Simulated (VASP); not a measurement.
# MgO: single point with LDA

Crystal: MgO.

```
CELL_PARAMETERS angstrom
2.13515 -2.13515 0.00000
2.13515 0.00000 -2.13515
11.13868 11.13868 11.13868
ATOMIC_POSITIONS crystal
Mg 0.66667 0.66667 0.03195
Mg 0.00000 0.00000 0.67091
Mg 0.33333 0.33333 0.15974
Mg 0.66667 0.66667 0.41532
Mg 0.00000 0.00000 0.28753
Mg 0.33333 0.33333 0.54312
O 0.66667 0.66667 0.22364
O 0.00000 0.00000 0.09584
O 0.33333 0.33333 0.35143
O 0.66667 0.66667 0.60701
O 0.00000 0.00000 0.47922
O 0.33333 0.33333 0.73480
```

This cell differs from its parent crystal: the distance across one plane changed.

```
Program                : VASP 6.6.1
Task                   : single point
Functional             : LDA
Potentials or basis    : VASP PAW LDA potentials, release 64 (Mg_sv, O)
Cutoff                 : 840 eV
k mesh                 : 9 × 9 × 2
Occupations            : gaussian, width 0.05 eV
Spin                   : no spin polarisation
Dipole correction      : no
Further INCAR settings : ALGO = Normal; EDIFF = 1e-06; NBANDS = 60
```

| Item | Value |
| --- | --- |
| Pressure | -8.1 GPa |
| Largest force | 1.188 eV/Å |
| Band gap on the k mesh | zero (bands 48 and 49 overlap by 0.44 eV) |

Forces in eV/Å, atoms in the order of the input:
```
Mg   0.132  0.132  0.132
Mg   0.651  0.651  0.651
Mg   0.389  0.389  0.389
Mg   0.340  0.340  0.340
Mg   0.340  0.340  0.340
Mg   0.346  0.346  0.346
O   -0.337 -0.337 -0.337
O   -0.088 -0.088 -0.088
O   -0.338 -0.338 -0.338
O   -0.406 -0.406 -0.406
O   -0.343 -0.343 -0.343
O   -0.686 -0.686 -0.686
```

Stress tensor (GPa, compression positive):
```
-8.11 -0.08 -0.08
-0.08 -8.11 -0.08
-0.08 -0.08 -8.11
```

Levels at points of the mesh, in eV from the Fermi level:
```tsv
k point	band 45	band 46	band 47	band 48	band 49	band 50	band 51	band 52
(0.00, 0.00, 0.00)	-0.80	-0.80	-0.38	0.42	0.42	2.28	3.37	4.32
(0.00, 0.00, 0.50)	-0.80	-0.80	-0.37	0.42	0.42	2.26	3.41	4.28
```

Wall time 20 min on 1 thread of Intel(R) Xeon(R) Platinum 8259CL CPU @ 2.50GHz (Skylake/Cascade Lake), on a shared host, peak memory 0.52 GiB.

Caveat: the cell differs from its parent crystal (the distance across one plane changed); the cell stands under tension; semilocal functionals underestimate gaps, and a narrow one can read as zero; forces of over 1 eV/Å act on the atoms, so gaps and moduli don't describe the material at rest.
